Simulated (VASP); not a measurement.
# Pt (R-3m) in VASP: single point with PBE

Aim: the single point of Pt with PBE.

Everything below comes from runs of VASP 6.6.1. Logs are shortened: lines on timing, memory, paths and dates and some standing lists are left out, and cuts for length are marked.

### 1 The cell of the first run

Symmetry: R-3m, No. 166, trigonal system. Conventional cell: a = 2.775 Å, b = 2.775 Å, c = 21.199 Å, α = 90.00°, β = 90.00°, γ = 120.00°. Within 3.7 Å of Pt (site symmetry -3m) lie 12 Pt at 2.78 to 2.84 Å. Within 3.7 Å of Pt (site symmetry 3m) lie 12 Pt at 2.78 to 2.86 Å.

### 2 Single point, PBE

Input file INCAR:

```
  PREC = Accurate
  ENCUT = 500
  EDIFF = 1E-6
  ISMEAR = 0
  SIGMA = 0.1
  LREAL = False
  LASPH = True
  NELM = 120
  ALGO = Normal
  ISIF = 2
  LWAVE = False
  LCHARG = True
  GGA = PE
  LVHAR = True
  NBANDS = 22
  GGA_COMPAT = False
  KPAR = 8
```

Input file KPOINTS:

```
regular mesh
0
Gamma
  18 18 18
```

Input file POSCAR:

```
Pt
1.0
    1.3875612703      0.8011088729      7.0662213010
   -1.3875612703      0.8011088729      7.0662213010
    0.0000000000     -1.6022177458      7.0662213010
Pt
3
Direct
    0.0000000000      0.0000000000      0.0000000000
    0.2226812081      0.2226812081      0.2226812081
    0.7773187919      0.7773187919      0.7773187919
```

Potentials or basis: VASP PAW PBE potentials, release 64 (Pt).

Run with:

```
cat potpaw_PBE.64/Pt/POTCAR > POTCAR
mpirun -np 8 vasp_std > vasp.out
```

OUTCAR:

```text
PREC = Accurate
   ENCUT = 500
   EDIFF = 1E-6
   ISMEAR = 0
   LREAL = False
   LASPH = True
   NELM = 120
   ISIF = 2
   GGA = PE

 ion  position               nearest neighbor table
   1  0.000  0.000  0.000-   3 2.84   2 2.84   3 2.84   3 2.84   2 2.84   2 2.84
   2  0.223  0.223  0.223-   1 2.84   1 2.84   1 2.84   3 2.86   3 2.86   3 2.86
   3  0.777  0.777  0.777-   1 2.84   1 2.84   1 2.84   2 2.86   2 2.86   2 2.86

  LATTYP: Found a trigonal (rhomboedric) cell.
 ALAT       =     7.2455907406
 COS(alpha) =     0.9266522604

  Lattice vectors:

 A1 = (   1.3875612703,   0.8011088729,   7.0662213010)
 A2 = (  -1.3875612703,   0.8011088729,   7.0662213010)
 A3 = (   0.0000000000,  -1.6022177458,   7.0662213010)

Analysis of symmetry for initial positions (statically):
=====================================================================
 Subroutine PRICEL returns:
 Original cell was already a primitive cell.

 Routine SETGRP: Setting up the symmetry group for a
 trigonal (rhombohedral) supercell.

 Subroutine GETGRP returns: Found 12 space group operations
 (whereof 12 operations were pure point group operations)
 out of a pool of 12 trial point group operations.

The static configuration has the point symmetry D_3d.

Analysis of symmetry for dynamics (positions and initial velocities):
=====================================================================
 Subroutine PRICEL returns:
 Original cell was already a primitive cell.

 Routine SETGRP: Setting up the symmetry group for a
 trigonal (rhombohedral) supercell.

 Subroutine GETGRP returns: Found 12 space group operations
 (whereof 12 operations were pure point group operations)
 out of a pool of 12 trial point group operations.

The dynamic configuration has the point symmetry D_3d.

 Subroutine INISYM returns: Found 12 space group operations
 (whereof 12 operations are pure point group operations),
 and found     1 'primitive' translations

----------------------------------------------------------------------------------------

                                     Primitive cell

  volume of cell :      47.1283

  direct lattice vectors                    reciprocal lattice vectors
     1.387561270  0.801108873  7.066221301     0.360344448  0.208044964  0.047172784
    -1.387561270  0.801108873  7.066221301    -0.360344448  0.208044964  0.047172784
     0.000000000 -1.602217746  7.066221301     0.000000000 -0.416089928  0.047172784

  length of vectors
     7.245590741  7.245590741  7.245590741     0.418755418  0.418755418  0.418755418

  position of ions in fractional coordinates (direct lattice)
     0.000000000  0.000000000  0.000000000
     0.222681208  0.222681208  0.222681208
     0.777318792  0.777318792  0.777318792

  ion indices of the primitive-cell ions
   primitive index   ion index
                 1           1
                 2           2
                 3           3

----------------------------------------------------------------------------------------

 KPOINTS: regular mesh

Automatic generation of k-mesh.
 Grid dimensions read from file:
 generate k-points for:   18   18   18

 Generating k-lattice:

  Cartesian coordinates                     Fractional coordinates (reciprocal lattice)
     0.020019136  0.011558054  0.002620710     0.055555556  0.000000000  0.000000000
    -0.020019136  0.011558054  0.002620710     0.000000000  0.055555556  0.000000000
     0.000000000 -0.023116107  0.002620710     0.000000000  0.000000000  0.055555556

  Length of vectors
     0.023264190  0.023264190  0.023264190

  Shift w.r.t. Gamma in fractional coordinates (k-lattice)
     0.000000000  0.000000000  0.000000000

 Subroutine IBZKPT returns following result:
 ===========================================

 Found    580 irreducible k-points:

 Following reciprocal coordinates:
            Coordinates               Weight
  0.000000  0.000000  0.000000      1.000000
  0.055556 -0.000000  0.000000      6.000000
  0.111111 -0.000000  0.000000      6.000000
  0.166667  0.000000  0.000000      6.000000
  0.222222  0.000000  0.000000      6.000000
  0.277778 -0.000000  0.000000      6.000000
[... 16 lines left out ...]
 -0.277778  0.055556  0.000000     12.000000
 -0.222222  0.055556  0.000000     12.000000
 [... further k-points ...]
   k-points           NKPTS =    580   k-points in BZ     NKDIM =    580   number of bands    NBANDS=     22
   number of dos      NEDOS =    301   number of ions     NIONS =      3
   total plane-waves  NPLWV = 157464
   dimension x,y,z NGX =    54 NGY =   54 NGZ =   54
   dimension x,y,z NGXF=   108 NGYF=  108 NGZF=  108
   ions per type =               3
   NGX,Y,Z   is equivalent  to a cutoff of  12.39, 12.39, 12.39 a.u.
   NGXF,Y,Z  is equivalent  to a cutoff of  24.78, 24.78, 24.78 a.u.
 SYSTEM =  unknown system
   PREC   = accura    normal or accurate (medium, high low for compatibility)
   ISTART =      0    job   : 0-new  1-cont  2-samecut
   ICHARG =      2    charge: 1-file 2-atom 10-const
   ISPIN  =      1    spin polarized calculation?
   LNONCOLLINEAR =      F non collinear calculations
   LSORBIT =      F    spin-orbit coupling
   LASPH  =      T    aspherical Exc in radial PAW
   ENCUT  =  500.0 eV  36.75 Ry    6.06 a.u.  13.21 13.21 13.21*2*pi/ulx,y,z
   NELM   =    120;   NELMIN=  2; NELMDL= -5     # of ELM steps
   EDIFF  = 0.1E-05   stopping-criterion for ELM
   LREAL  =      F    real-space projection
   EDIFFG = 0.1E-04   stopping-criterion for IOM
   NSW    =      0    number of steps for IOM
   IBRION =     -1    ionic relax: 0-MD 1-quasi-New 2-CG
   NFREE  =      0    steps in history (QN), initial steepest desc. (CG)
   ISIF   =      2    stress and relaxation
   ISYM   =      2    0-nonsym 1-usesym 2-fastsym
   POTIM  = 0.5000    time-step for ionic-motion
   TEBEG  =    0.0;   TEEND  =   0.0 temperature during run
   PSTRESS=    0.0 pullay stress
   NELECT =      30.0000    total number of electrons
   NUPDOWN=      -1.0000    fix difference up-down
   EMIN   =  10.00;   EMAX   =-10.00  energy-range for DOS
   EFERMI =   0.00;   METHOD = LEGACY
   ISMEAR =     0;   SIGMA  =   0.10  broadening in eV -4-tet -1-fermi 0-gaus
   EFERMI_NEDOS =   21; number of points for ismear=-14 and -15
   IALGO  =     38    algorithm
   IMIX   =      4    mixing-type and parameters
     AMIX     =   0.40;   BMIX     =  1.00
     AMIX_MAG =   1.60;   BMIX_MAG =  1.00
  volume/ion in A,a.u.               =      15.71       106.01
  Fermi-wavevector in a.u.,A,eV,Ry     =   1.408276  2.661256 26.983645  1.983242
  Thomas-Fermi vector in A             =   2.530450
   LORBIT       =      0    0 simple, 1 ext, 2 COOP (PROOUT), +10 PAW based schemes
   GGA     = PE    functional components
   LHFCALC =     F    Hartree Fock is set to
   AEXX    =    0.0000 exact exchange contribution
   IVDW    =     0    specifies the selected vdW correction
   LEPSILON=     F    determine dielectric tensor
   LRPA    =     F    only Hartree local field effects (RPA)
 non-spin polarized calculation
 Gauss-broadening in eV      SIGMA  =   0.10
  energy-cutoff  :      500.00
  volume of cell :       47.13
 maximum number of plane-waves:      1217
 NGX is ok and might be reduce to    54

 number of electron      30.0000001 magnetization

 Free energy of the ion-electron system (eV)
  ---------------------------------------------------
  ext. energy  EPLUGINS =         0.00000000
  ---------------------------------------------------
  free energy    TOTEN  =       -18.18782171 eV

  energy without entropy =      -18.15859741  energy(sigma->0) =      -18.17320956

 E-fermi :  10.5016     XC(G=0): -13.2439

 val. band max:       10.4999180862   @ k =  -0.3333  -0.3889   0.1667
 cond. band min:      10.5023155098   @ k =  -0.2778   0.1667   0.1111
 fundamental gap:      0.0023974236
 Fermi energy:        10.5016266143

 k-point     1 :       0.0000    0.0000    0.0000
  band No.  band energies     occupation
      1       0.7299      2.00000
      2       3.2105      2.00000
      3       3.2151      2.00000
      4       6.6706      2.00000
      5       6.9538      2.00000
      6       6.9538      2.00000
[... 14 lines left out ...]
     21      25.2267      0.00000
     22      25.7807      0.00000

 k-point     2 :       0.0556   -0.0000    0.0000
  band No.  band energies     occupation
      1       0.8417      2.00000
      2       3.2895      2.00000
      3       3.3514      2.00000
      4       6.6636      2.00000
      5       6.8575      2.00000
      6       6.9862      2.00000
[... 14 lines left out ...]
     21      25.3961      0.00000
     22      25.9238      0.00000

 k-point     3 :       0.1111   -0.0000    0.0000
  band No.  band energies     occupation
      1       1.1691      2.00000
      2       3.5620      2.00000
      3       3.6919      2.00000
      4       6.4526      2.00000
      5       6.5831      2.00000
      6       6.7404      2.00000
[... 14 lines left out ...]
     21      25.8302      0.00000
     22      26.2116      0.00000

 k-point     4 :       0.1667    0.0000    0.0000
  band No.  band energies     occupation
      1       1.6848      2.00000
      2       3.9584      2.00000
      3       4.1776      2.00000
      4       6.0070      2.00000
      5       6.2795      2.00000
      6       6.5105      2.00000
[... 14 lines left out ...]
     21      25.6458      0.00000
     22      26.1279      0.00000

 k-point     5 :       0.2222    0.0000    0.0000
  band No.  band energies     occupation
      1       2.3316      2.00000
      2       4.3028      2.00000
      3       4.6461      2.00000
      4       5.6129      2.00000
      5       5.9628      2.00000
      6       6.3726      2.00000
[... 417 lines left out ...]
 k-point    22 :      -0.3333    0.0556    0.0000
  band No.  band energies     occupation
      1       3.7561      2.00000
      2       4.3223      2.00000
      3       4.6262      2.00000
      4       5.0714      2.00000
      5       5.3384      2.00000
      6       6.8419      2.00000
[... 14 lines left out ...]
     21      21.6965      0.00000
     22      22.5810      0.00000

 k-point    23 :      -0.2778    0.0556    0.0000
  band No.  band energies     occupation
      1       3.3710      2.00000
      2       4.4606      2.00000
      3       4.8132      2.00000
      4       5.2324      2.00000
      5       5.5253      2.00000
      6       6.5634      2.00000
[... 14 lines left out ...]
     21      21.8024      0.00000
     22      23.4432      0.00000

 k-point    24 :      -0.2222    0.0556    0.0000
  band No.  band energies     occupation
      1       2.7419      2.00000
      2       4.5189      2.00000
      3       4.8428      2.00000
      4       5.4572      2.00000
      5       5.7511      2.00000
      6       6.3232      2.00000
[... 14 lines left out ...]
     21      23.1578      0.00000
     22      24.5377      0.00000

 [... further k-points ...]

------------------------ aborting loop because EDIFF is reached ----------------------------------------

  FORCE on cell =-STRESS in cart. coord.  units (eV):
  Direction    XX          YY          ZZ          XY          YZ          ZX
  --------------------------------------------------------------------------------------
  -------------------------------------------------------------------------------------
  Total       -0.1226396     -0.1226396     -0.1570922     -0.0000000      0.0000000     -0.0000000
  in kB       -4.1692612     -4.1692612     -5.3405148     -0.0000000      0.0000000     -0.0000000
  external PRESSURE =      -4.5596790 kB  Pullay stress =       0.0000000 kB

 VOLUME and BASIS-vectors are now :
 -----------------------------------------------------------------------------
  energy-cutoff  :      500.00
  volume of cell :       47.13
      direct lattice vectors                 reciprocal lattice vectors
     1.387561270  0.801108873  7.066221301     0.360344448  0.208044964  0.047172784
    -1.387561270  0.801108873  7.066221301    -0.360344448  0.208044964  0.047172784
     0.000000000 -1.602217746  7.066221301     0.000000000 -0.416089928  0.047172784

 POSITION                                       TOTAL-FORCE (eV/Angst)
 -----------------------------------------------------------------------------------
      0.00000      0.00000      0.00000         0.000000     -0.000000      0.000000
      0.00000      0.00000      4.72054         0.000000      0.000000      0.001088
      0.00000      0.00000     16.47812         0.000000      0.000000     -0.001088
 -----------------------------------------------------------------------------------
    total drift:                                0.000000      0.000000     -0.000000

  FREE ENERGIE OF THE ION-ELECTRON SYSTEM (eV)
  ---------------------------------------------------
  free  energy   TOTEN  =       -18.1878217072 eV

  energy  without entropy=      -18.1585974073  energy(sigma->0) =      -18.17320956
```

It took 6.3 min on 8 MPI ranks of Intel Xeon Platinum 8375C at 2.90GHz (Ice Lake), shared host; peak memory 0.74 GiB.

Results:

- Free energy: -18.1878 eV
- Pressure: -0.5 GPa
- Band gap on the k mesh: zero (bands 15 and 16 overlap by 1.64 eV)

Caveat: spin-orbit coupling is left out, which moves the levels of the heavy elements.
